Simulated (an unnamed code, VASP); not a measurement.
**Two plane-wave programs on HgTe**

File INCAR:

```
ALGO = Normal
EDIFF = 1E-7
ENCUT = 520
GGA = PE
ISIF = 2
ISMEAR = 0
LASPH = T
LCHARG = F
LREAL = F
LWAVE = F
NBANDS = 26
NELM = 80
PREC = Accurate
SIGMA = 0.15
```

The input KPOINTS:

```
k-points
0
Gamma
  10 10 8
```

POSCAR

```
HgTe
1.0
    2.9664296394     -3.4783879297      0.0556205557
    2.9664296394      3.4783879297      0.0556205557
    0.1102158157      0.0000000000      5.8781768394
Hg Te
2 2
Direct
    0.3319444959      0.6680555041      0.7500000000
    0.6680555041      0.3319444959      0.2500000000
    0.7707545029      0.2292454971      0.7500000000
    0.2292454971      0.7707545029      0.2500000000
```

Input for the unnamed code:

```yaml
crystal:
  lattice:
    - [2.9664296394, -3.4783879297, 0.0556205557]
    - [2.9664296394, 3.4783879297, 0.0556205557]
    - [0.1102158157, 0.0, 5.8781768394]
  atoms:
    - { symbol: Hg, position: [0.3319444959, 0.6680555041, 0.75] }
    - { symbol: Hg, position: [0.6680555041, 0.3319444959, 0.25] }
    - { symbol: Te, position: [0.7707545029, 0.2292454971, 0.75] }
    - { symbol: Te, position: [0.2292454971, 0.7707545029, 0.25] }
basis:
  ecutwfc: 420
kpoints:
  mp_grid: { grid: [10, 10, 8] }
hamiltonian:
  xc: pbe
scf:
  occupations: { method: gaussian, width: 0.15 }
output:
  forces: true
  stress: true
  eigenvalues: true
```

Change from the starting cell: strain +0.0375 x Voigt [0, 0, 0, 0, 1, 0], atoms carried along.

Alike in both runs: task single point; functional PBE; k mesh 10 × 10 × 8; occupations gaussian, width 0.15 eV; no spin polarisation.

|  | VASP | unnamed code |
| --- | --- | --- |
| version | VASP 6.6.1 | unnamed code |
| potentials or method | VASP PAW PBE potentials, release 64 (Hg, Te), cutoff 520 eV | scalar-relativistic, plane waves, PAW |
| valence electrons in the cell | 36 | 72 |

The unnamed code gave:

```
gap on the k mesh at the Fermi level (eV)                     : none
pressure (GPa)                                                : 0.0
traceless stress, the component that is largest in VASP (GPa) : -0.53
rms of the force components (eV/Å)                            : 0.001
```

Problem. Estimate VASP's values.

Solution. gap on the k mesh at the Fermi level (eV): none; pressure (GPa): 0.1; traceless stress, the component that is largest in VASP (GPa): -0.53; rms of the force components (eV/Å): 0.003.

Atom by atom the forces differ by 0.004 eV/Å (rms over components). A gap of «none» marks a metal or a gap that the smearing closes. VASP's potentials hold 36 valence electrons a cell and the unnamed code's 72, so a difference there can come from the potentials and not from the codes.

Neither program's run includes spin-orbit coupling.

How long it took:

- unnamed code: 19 s of wall time on 1 thread of an AMD EPYC 9R45 (Zen 5), started by `dft run input.yaml --threads 1 --pin off --max-ram 2560MiB --backend cpu --events-out ev --progress --plain --runs-dir out`.

Each run was timed once on a shared host, so it is rough. A time includes anything else that the run computed. The unnamed code was a development build.
